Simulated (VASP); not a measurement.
# Rh (Fm-3m) in VASP: relaxation of cell and atoms with LDA

Aim: the relaxation of cell and atoms of Rh with LDA.

Program: VASP 6.6.1. These are calculated values, not measurements. Logs are shortened: lines on timing, memory, paths and dates and some standing lists are left out, and cuts for length are marked.

## Step 1: The cell of the first run

The structure is cubic, space group Fm-3m (No. 225). The conventional cell has a = 3.803 Å, b = 3.803 Å, c = 3.803 Å, α = 90.00°, β = 90.00°, γ = 90.00°. Within 3.5 Å of Rh (site symmetry m-3m) lie 12 Rh at 2.69 Å.

## Step 2: Relaxation of cell and atoms, LDA

INCAR

```
PREC = Accurate
ENCUT = 500
EDIFF = 1E-7
ISMEAR = -1
SIGMA = 0.08
LREAL = False
LASPH = True
NELM = 120
ALGO = Normal
ISIF = 3
LWAVE = False
LCHARG = False
GGA = CA
IBRION = 2
NSW = 60
EDIFFG = -0.005
GGA_COMPAT = False
NELMIN = 4
```

KPOINTS

```
regular mesh
0
Gamma
  20 20 20
```

POSCAR

```
Rh
1.0
    0.0000000000      1.9014762304      1.9014762304
    1.9014762304      0.0000000000      1.9014762304
    1.9014762304      1.9014762304      0.0000000000
Rh
1
Direct
    0.0000000000      0.0000000000      0.0000000000
```

Potentials or basis: VASP PAW LDA potentials, release 64 (Rh_pv).

Started as:

```console
> cat potpaw_LDA.64/Rh_pv/POTCAR > POTCAR
> mpirun -np 1 vasp_std > vasp.out
```

OUTCAR:

```text
PREC = Accurate
   ENCUT = 500
   EDIFF = 1E-7
   ISMEAR = -1
   LREAL = False
   LASPH = True
   NELM = 120
   ISIF = 3
   GGA = CA
   IBRION = 2
   NSW = 60
   EDIFFG = -0.005
   NELMIN = 4

 ion  position               nearest neighbor table
   1  0.000  0.000  0.000-

  LATTYP: Found a face centered cubic cell.
 ALAT       =     3.8029524608

  Lattice vectors:

 A1 = (   0.0000000000,   1.9014762304,   1.9014762304)
 A2 = (   1.9014762304,   0.0000000000,   1.9014762304)
 A3 = (   1.9014762304,   1.9014762304,   0.0000000000)

Analysis of symmetry for initial positions (statically):
=====================================================================
 Subroutine PRICEL returns:
 Original cell was already a primitive cell.

 Routine SETGRP: Setting up the symmetry group for a
 face centered cubic supercell.

 Subroutine GETGRP returns: Found 48 space group operations
 (whereof 48 operations were pure point group operations)
 out of a pool of 48 trial point group operations.

The static configuration has the point symmetry O_h .

Analysis of symmetry for dynamics (positions and initial velocities):
=====================================================================
 Subroutine PRICEL returns:
 Original cell was already a primitive cell.

 Routine SETGRP: Setting up the symmetry group for a
 face centered cubic supercell.

 Subroutine GETGRP returns: Found 48 space group operations
 (whereof 48 operations were pure point group operations)
 out of a pool of 48 trial point group operations.

The dynamic configuration has the point symmetry O_h .

 Subroutine INISYM returns: Found 48 space group operations
 (whereof 48 operations are pure point group operations),
 and found     1 'primitive' translations

----------------------------------------------------------------------------------------

                                     Primitive cell

  volume of cell :      13.7500

  direct lattice vectors                    reciprocal lattice vectors
     0.000000000  1.901476230  1.901476230    -0.262953589  0.262953589  0.262953589
     1.901476230  0.000000000  1.901476230     0.262953589 -0.262953589  0.262953589
     1.901476230  1.901476230  0.000000000     0.262953589  0.262953589 -0.262953589

  length of vectors
     2.689093474  2.689093474  2.689093474     0.455448977  0.455448977  0.455448977

[... 95 lines left out ...]
   IALGO  =     38    algorithm
   IMIX   =      4    mixing-type and parameters
     AMIX     =   0.40;   BMIX     =  1.00
     AMIX_MAG =   1.60;   BMIX_MAG =  1.00
  volume/ion in A,a.u.               =      13.75        92.79
  Fermi-wavevector in a.u.,A,eV,Ry     =   1.685276  3.184710 38.642654  2.840155
  Thomas-Fermi vector in A             =   2.768149
   LORBIT       =      0    0 simple, 1 ext, 2 COOP (PROOUT), +10 PAW based schemes
   GGA     = CA    functional components
   LHFCALC =     F    Hartree Fock is set to
   AEXX    =    0.0000 exact exchange contribution
   IVDW    =     0    specifies the selected vdW correction
   LEPSILON=     F    determine dielectric tensor
   LRPA    =     F    only Hartree local field effects (RPA)
 conjugate gradient relaxation of ions
 non-spin polarized calculation
  energy-cutoff  :      500.00
  volume of cell :       13.75
 maximum number of plane-waves:       360
   NGX =  9   NGY =  9   NGZ =  9

--------------------------------------- Ionic step        1  -------------------------------------------

 number of electron      15.0000007 magnetization

 Free energy of the ion-electron system (eV)
  ---------------------------------------------------
  ext. energy  EPLUGINS =         0.00000000
  ---------------------------------------------------
  free energy    TOTEN  =        -8.68124119 eV

  energy without entropy =       -8.65421064  energy(sigma->0) =       -8.66772592

------------------------ aborting loop because EDIFF is reached ----------------------------------------

  FORCE on cell =-STRESS in cart. coord.  units (eV):
  Direction    XX          YY          ZZ          XY          YZ          ZX
  --------------------------------------------------------------------------------------
  -------------------------------------------------------------------------------------
  Total       -0.8736785     -0.8736785     -0.8736785      0.0000000      0.0000000     -0.0000000
  in kB     -101.8027515   -101.8027515   -101.8027515      0.0000000      0.0000000     -0.0000000
  external PRESSURE =    -101.8027515 kB  Pullay stress =       0.0000000 kB
[... 197 lines left out ...]
--------------------------------------- Ionic step        7  -------------------------------------------

 number of electron      15.0000003 magnetization

 Free energy of the ion-electron system (eV)
  ---------------------------------------------------
  ext. energy  EPLUGINS =         0.00000000
  ---------------------------------------------------
  free energy    TOTEN  =        -8.69700147 eV

  energy without entropy =       -8.67174785  energy(sigma->0) =       -8.68437466

 E-fermi :  12.3753     XC(G=0): -14.5780

 val. band max:       12.3712299591   @ k =  -0.3000   0.3000   0.1000
 cond. band min:      12.3847544862   @ k =  -0.3500   0.2500   0.0500
 fundamental gap:      0.0135245271
 Fermi energy:        12.3753261607

 k-point     1 :       0.0000    0.0000    0.0000
  band No.  band energies     occupation
      1     -33.8470      2.00000
      2     -33.8470      2.00000
      3     -33.8470      2.00000
      4       4.0846      2.00000
      5       9.0937      2.00000
      6       9.0937      2.00000
      7       9.0937      2.00000
      8      11.3410      2.00000
      9      11.3410      2.00000
     10      28.2904      0.00000
     11      32.6298      0.00000
[... 309 lines left out ...]
 k-point    24 :      -0.3500    0.0500    0.0000
  band No.  band energies     occupation
      1     -34.5505      2.00000
      2     -33.9666      2.00000
      3     -33.9385      2.00000
      4       6.1373      2.00000
      5       9.1652      2.00000
      6       9.2553      2.00000
      7      10.6575      2.00000
      8      12.1752      1.84851
      9      12.9688      0.00120
     10      24.0590      0.00000
     11      28.7965      0.00000

 [... further k-points ...]

------------------------ aborting loop because EDIFF is reached ----------------------------------------

  FORCE on cell =-STRESS in cart. coord.  units (eV):
  Direction    XX          YY          ZZ          XY          YZ          ZX
  --------------------------------------------------------------------------------------
  -------------------------------------------------------------------------------------
  Total       -0.0005267     -0.0005267     -0.0005267      0.0000000      0.0000000      0.0000000
  in kB       -0.0635931     -0.0635931     -0.0635931      0.0000000      0.0000000      0.0000000
  external PRESSURE =      -0.0635931 kB  Pullay stress =       0.0000000 kB
[... 16 lines left out ...]
  FREE ENERGIE OF THE ION-ELECTRON SYSTEM (eV)
  ---------------------------------------------------
  free  energy   TOTEN  =        -8.6970014652 eV

  energy  without entropy=       -8.6717478494  energy(sigma->0) =       -8.68437466

 reached required accuracy - stopping structural energy minimisation
```

It took 2.1 min on 1 thread of Intel Xeon (Emerald Rapids), shared host; peak memory 0.16 GiB.

What came out:

* Free energy: -8.6970 eV
* Relaxed volume: 13.27 Å³/atom
* Relaxed cell: a = 2.657 Å, b = 2.657 Å, c = 2.657 Å, α = 60.00°, β = 60.00°, γ = 60.00°
* Space group after relaxing (to 0.1 Å): Fm-3m (No. 225)
* Energy gained by relaxing: 15.8 meV/atom
* Ionic steps: 7
* Pressure after relaxing: 0.0 GPa
* Band gap on the k mesh: zero (an odd number of electrons rules out a gap without spin polarisation)

Step by step:
```
step  energy change (eV)  largest force (eV/Å)  pressure (GPa)  volume (Å³)
   1              0.0000                0.0000          -10.18        13.75
   2              0.1100                0.0000           37.31        12.08
   3             -0.0157                0.0000           -0.40        13.29
   4             -0.0158                0.0000           -0.06        13.27
   5             -0.0158                0.0000            0.16        13.26
   6             -0.0157                0.0000           -0.35        13.29
   7             -0.0158                0.0000           -0.01        13.27
```

Final structure:
```yaml
crystal:
  lattice:
    - [0.00000, 1.87913, 1.87913]
    - [1.87913, 0.00000, 1.87913]
    - [1.87913, 1.87913, 0.00000]
  atoms:
    - { symbol: Rh, position: [0.00000, 0.00000, 0.00000] }
```
